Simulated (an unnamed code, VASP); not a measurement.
# Two plane-wave programs on TaN

```
Ta N
1.0
     0.00000    2.17900    2.17900
     2.22258    0.00000    2.17900
     2.22258    2.17900    0.00000
Ta N
1 1
Direct
  0.50000 0.50000 0.50000
  0.00000 0.00000 0.00000
```

Change from the starting cell: strain +0.0200 x Voigt [1, 0, 0, 0, 0, 0], atoms carried along.

Alike in both runs: task single point; functional PBEsol; k mesh 18 × 18 × 18; occupations gaussian, width 0.15 eV; no spin polarisation.

|  | VASP | unnamed code |
| --- | --- | --- |
| version | VASP 6.6.1 | unnamed code |
| potentials or method | VASP PAW PBE potentials, release 64 (Ta_sv_GW, N) | scalar-relativistic, plane waves, PAW |
| plane-wave cutoff (eV) | 700 | 420 |
| valence electrons in the cell | 18 | 18 |

|  | VASP | unnamed code | unnamed code less VASP |
| --- | --- | --- | --- |
| gap on the k mesh at the Fermi level (eV) | none | none | - |
| pressure (GPa) | -2.4 | -2.4 | +0.02 |
| traceless stress, the component that is largest in VASP (GPa) | -7.81 | -7.80 | +0.018 |

VASP's potentials were made for PBE, not for PBEsol. A gap of «none» marks a metal or a gap that the smearing closes.

Spin-orbit coupling is off throughout.

Time and hardware:

|  | VASP | unnamed code |
| --- | --- | --- |
| wall time | not given | 19 s |
| run on | 1 core | 1 thread |
| processor | Intel Xeon Platinum 8375C (Ice Lake) | Intel Xeon at 2.5 GHz (Skylake/Cascade Lake) |
| launch command | `mpirun -np 1 vasp_std > vasp.out` | `dft run input.yaml --threads 1 --pin off --max-ram 2560MiB --backend cpu --events-out ev --progress --plain --runs-dir out` |

Each run was timed once on a shared host, so it is rough. A run may also have computed things that aren't shown. The unnamed code was a development build.
